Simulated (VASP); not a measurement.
Ta18N17 (a cell with a defect), 35 atoms in the cell. The cell holds a defect, 35 atoms: a = 8.969 Å, b = 8.969 Å, c = 5.792 Å, α = 90.00°, β = 90.00°, γ = 120.00°. 

| Property | Result |
| --- | --- |
| Program | VASP 6.6.1 |
| Task | single point |
| Functional | PBEsol |
| Potentials or basis | VASP PAW PBE potentials, release 64 (Ta_pv, N) |
| Cutoff | 520 eV |
| k mesh | 2 × 2 × 3 |
| Occupations | methfessel-paxton, width 0.1 eV |
| Spin | no spin polarisation |
| Dipole correction | no |
| Further INCAR settings | LREAL = Auto; ALGO = Normal; EDIFF = 1e-06; NBANDS = 164 |

Potentials or basis: VASP PAW PBE potentials, release 64 (Ta_pv, N).

Launch:

```console
$ cat potpaw_PBE.64/Ta_pv/POTCAR potpaw_PBE.64/N/POTCAR > POTCAR
$ mpirun -np 1 vasp_std > vasp.out
```

Hardware: 1 thread of Intel(R) Xeon(R) 6975P-C (Granite Rapids), on a shared host.

Question: Estimate the wall time of this run.

Answer: Run time: 15 min on 1 thread of Intel(R) Xeon(R) 6975P-C (Granite Rapids) (shared host), peak memory 0.7 GiB. Counts: scf iterations 16, k points 8.
